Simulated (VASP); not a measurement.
Input of a VASP 6.6.1 run:

INCAR

```
ALGO = Normal
EDIFF = 1E-6
ENCUT = 520
GGA = PS
ISIF = 2
ISMEAR = 0
LASPH = T
LCHARG = F
LREAL = F
LWAVE = F
NBANDS = 37
NELM = 80
PREC = Accurate
SIGMA = 0.1
```

The input KPOINTS:

```
k-points
0
Gamma
  12 12 12
```

POSCAR

```
Ta4C3
1.0
    1.5358860069      0.8867441995     10.0628351588
   -1.5358860069      0.8867441995     10.0628351588
    0.0000000000     -1.7734883990     10.0628351588
Ta C
4 3
Direct
    0.3733243522      0.3733243522      0.3733243522
    0.6240448668      0.6240448668      0.6240448668
    0.2099901919      0.2099901919      0.2099901919
    0.7944191356      0.7944191356      0.7944191356
    0.5027517728      0.5027517728      0.5027517728
    0.9959439726      0.9959439726      0.9959439726
    0.0845257179      0.0845257179      0.0845257179
```

Potentials or basis: VASP PAW PBE potentials, release 64 (Ta_pv, C).

Launch:

```sh
$ cat potpaw_PBE.64/Ta_pv/POTCAR potpaw_PBE.64/C/POTCAR > POTCAR
$ mpirun -np 1 vasp_std > vasp.out
```

What does it give for the band gap on the k mesh?

Zero (bands 28 and 29 overlap by 0.33 eV).

Predict the pressure.

10.6 GPa.

Predict the largest force.

0.055 eV/Å.

Forces in eV/Å, atoms in the order of the input:
```
Ta   0.000  0.000  0.001
Ta   0.000  0.000 -0.055
Ta   0.000  0.000  0.048
Ta   0.000  0.000 -0.001
C    0.000  0.000  0.006
C    0.000  0.000  0.004
C    0.000  0.000 -0.003
```

Caveat: the cell stands under pressure; the PAW data sets were made with another functional, which shifts forces and pressure a little; spin-orbit coupling is left out, which moves the levels of the heavy elements.

Time and hardware: the PBEsol single point behind this (7 atoms in its input) took 49 min of wall time on one MPI rank of Intel Xeon 6975P-C (Granite Rapids). The host was shared, so the time is rough.
